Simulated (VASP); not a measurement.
A run of VASP 6.6.1 is set up as follows.

The input INCAR:

```
  PREC = Accurate
  ENCUT = 520
  EDIFF = 1E-6
  ISMEAR = 0
  SIGMA = 0.05
  LREAL = False
  LASPH = True
  NELM = 60
  ALGO = Normal
  ISIF = 2
  LWAVE = False
  LCHARG = False
  LDIPOL = True
  IDIPOL = 3
  DIPOL = 0.5 0.5 0.388
  GGA = PE
  IVDW = 12
  NBANDS = 35
```

KPOINTS

```
Automatic mesh
0
Gamma
  9 9 1
```

POSCAR

```
WSe2
1.0
    3.2854929709      0.0000000000      0.0000000000
   -1.6427464855      2.8453203767      0.0000000000
    0.0000000000      0.0000000000     24.2386466774
Se W
4 2
Direct
    0.3333333333      0.6666666667      0.1856539294
    0.3333333333      0.6666666667      0.3246601777
    0.3333333333      0.6666666667      0.4517299783
    0.3333333333      0.6666666667      0.5907362267
    0.6666666667      0.3333333333      0.2551570536
    0.0000000000      1.0000000000      0.5212331025
```

Potentials or basis: VASP PAW PBE potentials, release 64 (Se, W_sv).

Run with:

```bash
$ cat potpaw_PBE.64/Se/POTCAR potpaw_PBE.64/W_sv/POTCAR > POTCAR
$ mpirun -np 1 vasp_std > vasp.out
```

**Question.** What does it give for the dispersion energy per atom?

**Answer.** -0.401 eV.

**Question.** Estimate the largest force.

**Answer.** 0.514 eV/Å.

**Question.** Estimate the band gap on the k mesh.

**Answer.** 1.21 eV (least direct gap 1.68 eV).

Forces in eV/Å, atoms in the order of the input:
```
Se   0.000  0.000 -0.040
Se   0.000  0.000 -0.514
Se   0.000  0.000  0.514
Se   0.000  0.000  0.040
W    0.000  0.000 -0.084
W    0.000  0.000  0.084
```

Caveat: spin-orbit coupling is left out, which moves the levels of the heavy elements.

Cost: the PBE+D3(BJ) single point behind this (6 atoms in its input) took 78 s of wall time on one MPI rank of Intel Xeon 6975P-C (Granite Rapids). The host was shared with other jobs.
